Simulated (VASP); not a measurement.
A run of VASP 6.6.1 is set up as follows.

The input INCAR:

```
SYSTEM = P
  ALGO = Normal
  EDIFF = 1E-6
  ENCUT = 520
  GGA = PE
  ISIF = 2
  ISMEAR = 0
  IVDW = 12
  LASPH = .True.
  LCHARG = .False.
  LREAL = Auto
  LWAVE = .False.
  NBANDS = 62
  NELM = 100
  PREC = Accurate
  SIGMA = 0.1
```

The input KPOINTS:

```
k-points
0
Gamma
  4 4 4
  0 0 0
```

The input POSCAR:

```
P
1.0
    4.8145205310     -2.4072602655      4.8147372112
   -2.4072602655     -4.8145205310     -4.8147372112
    2.4072602655      4.8145205310     -4.8147372112
P
19
Direct
    0.1995761767      0.7988964873      0.4008620023
    0.1917642253      0.5396575865      0.1521067207
    0.0034830467      0.7442862206      0.7591968642
   -0.0028020236      0.4990461691      0.4984547914
    0.0156018028      0.2618956803      0.2537062044
   -0.0028020236     -0.0012568369     -0.0018482146
    0.8029224042      0.9445401470      0.3583823392
    0.7982322591      0.7006718837      0.0996867635
    0.5992413952      0.8945648693      0.6975724598
    0.6109096806      0.6585659173      0.4523438452
    0.5992415613      0.4016689550      0.2046766285
    0.4044918674      0.6078310305      0.8038989866
    0.3838845401      0.3402713353      0.5436132867
    0.4044918674      0.1005928588      0.2966608149
    0.1995762597      0.2987142064      0.9006798604
    0.1899887630      0.0532600346      0.6367288103
    0.8163639089      0.4628007121      0.8535632787
    0.7982321760      0.1985454261      0.5975603618
    0.4542688697     -0.0545521550      1.0088211066
```

Potentials or basis: VASP PAW PBE potentials, release 64 (P).

The run is started by

```bash
$ cat potpaw_PBE.64/P/POTCAR > POTCAR
$ mpirun -np 1 vasp_std > vasp.out
```

Question: Predict the dispersion energy per atom.

Answer: -0.480 eV.

Question: Estimate the largest force.

Answer: 0.621 eV/Å.

Question: Predict the pressure.

Answer: -0.9 GPa.

Forces on the atoms (eV/Å):
```
P   -0.001 -0.027  0.027
P    0.003 -0.059  0.000
P    0.099  0.001  0.000
P   -0.025 -0.030 -0.016
P    0.074 -0.054  0.000
P   -0.025 -0.030  0.016
P   -0.012 -0.017  0.000
P   -0.013 -0.028  0.003
P    0.016 -0.049  0.071
P   -0.037 -0.029  0.000
P    0.016 -0.049 -0.071
P    0.017 -0.039 -0.043
P   -0.022 -0.032  0.000
P    0.017 -0.039  0.043
P   -0.001 -0.027 -0.027
P   -0.044 -0.046  0.000
P    0.059 -0.028  0.000
P   -0.013 -0.028 -0.003
P   -0.107  0.611  0.000
```

Caveat: an odd number of electrons without spin polarisation forces a metal; a magnetic or distorted state may lie lower.

The PBE+D3(BJ) single point behind this (19 atoms in its input) needed 8.8 min on one MPI rank of Intel Xeon Platinum 8488C (Sapphire Rapids). The host was shared with other jobs, which can slow a run.
